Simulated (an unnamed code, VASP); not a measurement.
# Cs in VASP and in the unnamed code

```
Cs
1.0
    -3.12847    3.12847    3.12847
     3.12847   -3.12847    3.12847
     3.12847    3.12847   -3.12847
Cs
1
Direct
  0.00000 0.00000 0.00000
```

Alike in both runs: task relaxation of cell and atoms; functional PBEsol; k mesh 12 × 12 × 12; occupations gaussian, width 0.1 eV; no spin polarisation.

|  | VASP | unnamed code |
| --- | --- | --- |
| version | VASP 6.6.1 | unnamed code |
| potentials or method | VASP PAW PBE potentials, release 64 (Cs_sv) | scalar-relativistic, plane waves, PAW |
| plane-wave cutoff (eV) | 500 | 420 |
| valence electrons in the cell | 9 | 9 |

```tsv
	VASP	unnamed code	unnamed code less VASP
gap on the k mesh at the Fermi level, each at its own relaxed structure (eV)	none	none	-
relaxed volume (Å³/atom)	107.99	108.97	+0.986
relaxed length of the cell vector where the two differ most in proportion (Å)	5.196	5.212	+0.0158
```

VASP's potentials were made for PBE, not for PBEsol. A gap of «none» marks a metal or a gap that the smearing closes.

Neither program's run includes spin-orbit coupling.
